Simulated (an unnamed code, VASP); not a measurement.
## One calculation of BN, two programs

The input INCAR:

```
SYSTEM = BN
  PREC = Accurate
  ENCUT = 600
  EDIFF = 1E-7
  ISMEAR = -1
  SIGMA = 0.03
  LREAL = .False.
  LASPH = .True.
  NELM = 120
  ALGO = Normal
  ISIF = 3
  LWAVE = .False.
  LCHARG = .False.
  GGA = PE
  IBRION = 2
  NSW = 100
  EDIFFG = -0.005
  GGA_COMPAT = .False.
  NELMIN = 4
```

Contents of KPOINTS:

```
regular mesh
0
Gamma
  16 16 16
  0 0 0
```

The input POSCAR:

```
BN
1.0
    0.0000000000      2.2322827293      2.2322827293
    2.2322827293      0.0000000000      2.2322827293
    2.2322827293      2.2322827293      0.0000000000
B N
1 1
Direct
    0.0000000000      0.0000000000      0.0000000000
    0.2500000000      0.2500000000      0.2500000000
```

Input for the unnamed code:

```yaml
crystal:
  lattice:
    - [0.0, 2.2322827293, 2.2322827293]
    - [2.2322827293, 0.0, 2.2322827293]
    - [2.2322827293, 2.2322827293, 0.0]
  atoms:
    - { symbol: B, position: [0.0, 0.0, 0.0] }
    - { symbol: "N", position: [0.25, 0.25, 0.25] }
kpoints:
  mp_grid: { grid: [16, 16, 16] }
scf:
  occupations: { method: fermi_dirac, width: 0.03 }
hamiltonian:
  xc: pbe
  pseudopotentials: { kind: paw }
output:
  forces: true
  stress: true
relax:
  f_tol: 0.005
  max_steps: 80
  cell: {}
```

Alike in both runs: task relaxation of cell and atoms; functional PBE; k mesh 16 × 16 × 16; occupations fermi-dirac, width 0.03 eV; no spin polarisation.

|  | VASP | unnamed code |
| --- | --- | --- |
| version | VASP 6.6.1 | unnamed code |
| potentials or method | VASP PAW PBE potentials, release 64 (B, N) | PAW with the unnamed code's default frozen-core files, scalar-relativistic |
| plane-wave cutoff (eV) | 600 | 420 |
| valence electrons in the cell | 8 | 8 |

```tsv
	VASP	unnamed code	unnamed code less VASP
relaxed volume (Å³/atom)	5.96	5.95	-0.007
relaxed cell length with the largest relative difference (Å)	2.564	2.563	-0.0010
```

Noted on VASP's run: the volume moved by over 15 %.

Run times:

- unnamed code: 17 s of wall time on 1 thread (processor not recorded), started by `dft run input.yaml --threads 1 --pin off --max-ram 2048MiB --backend cpu --events-out ev --progress --plain --runs-dir out`.

Each time is that of a single run on a shared host, so it is rough. The unnamed code's time covers its whole relaxation, of 9 steps. The unnamed code was a development build. These times show the scale of the cost.
